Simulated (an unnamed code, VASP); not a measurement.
**Two plane-wave programs on Cr**

```xyz
3
Lattice="4.3676 0.0000 0.0000 -2.1838 3.7824 0.0000 0.0000 0.0000 2.3566" Properties=species:S:1:pos:R:3 pbc="T T T"
Cr   -2.1838    3.7824    0.0000
Cr    0.0000    2.5216    1.1783
Cr    2.1838    1.2608    1.1783
```

Alike in both runs: task single point; functional r2SCAN; k mesh 10 × 10 × 15; occupations fermi-dirac, width 0.1 eV; no spin polarisation.

```csv
,VASP,unnamed code
version,VASP 6.6.1,unnamed code
potentials or method,"VASP PAW PBE potentials, release 64 (Cr_sv)","plane waves (500 eV) with PAW, scalar-relativistic"
plane-wave cutoff (eV),770,500
valence electrons in the cell,42,42
```

VASP gave:

| Property | Result |
| --- | --- |
| pressure (GPa) | -23.3 |
| traceless stress, the component that is largest in VASP (GPa) | -0.30 |

Which values does the unnamed code return?

Pressure (GPa): -22.7; traceless stress, the component that is largest in VASP (GPa): -0.30.

VASP's potentials were made for PBE, not for r2SCAN.

Cost of the runs:

- unnamed code: 19 s of wall time on 1 thread of an Intel Xeon Platinum 8259CL (Skylake/Cascade Lake), started by `dft run input.yaml --threads 1 --pin off --max-ram 3584MiB --backend cpu --events-out ev --progress --plain --runs-dir out`.

Each time is that of a single run on a host shared with other jobs, which can slow it. A time includes anything else that the run computed. The unnamed code was a development build.
